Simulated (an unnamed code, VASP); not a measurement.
**Two plane-wave programs on Cd3Pd**

```
Cd Pd
1.0
     4.27564    0.02019    0.02597
     0.02019    4.17308    0.01342
     0.02597    0.01342    4.19403
Cd Pd
3 1
Direct
  0.97888 0.53006 0.51078
  0.49688 0.01853 0.53529
  0.48811 0.50657 0.96629
  0.95950 0.02006 0.99186
```

Alike in both runs: task single point; functional LDA; k mesh 4 × 4 × 4; no spin polarisation.

|  | VASP | unnamed code |
| --- | --- | --- |
| version | VASP 6.6.1 | unnamed code |
| potentials or method | VASP PAW LDA potentials, release 64 (Cd, Pd), cutoff 520 eV | plane waves, PAW |
| occupations | methfessel-paxton of order 1, width 0.1 eV | cold, width 0.1 eV |
| valence electrons in the cell | 46 | 78 |

```tsv
	VASP	unnamed code	unnamed code less VASP
pressure (GPa)	-4.4	-5.3	-0.87
traceless stress, the component that is largest in VASP (GPa)	-0.57	-0.56	+0.011
rms of the force components (eV/Å)	0.541	0.507	-0.0340
```

LDA's correlation is that of Perdew and Zunger in VASP and of Perdew and Wang (1992) in the unnamed code. Atom by atom the forces differ by 0.035 eV/Å (rms over components). VASP's potentials hold 46 valence electrons a cell and the unnamed code's 78, so a difference there can come from the potentials and not from the codes. The unnamed code's warnings: stress scf threshold loose.

The k mesh is coarse, so the values compare programs but aren't converged.
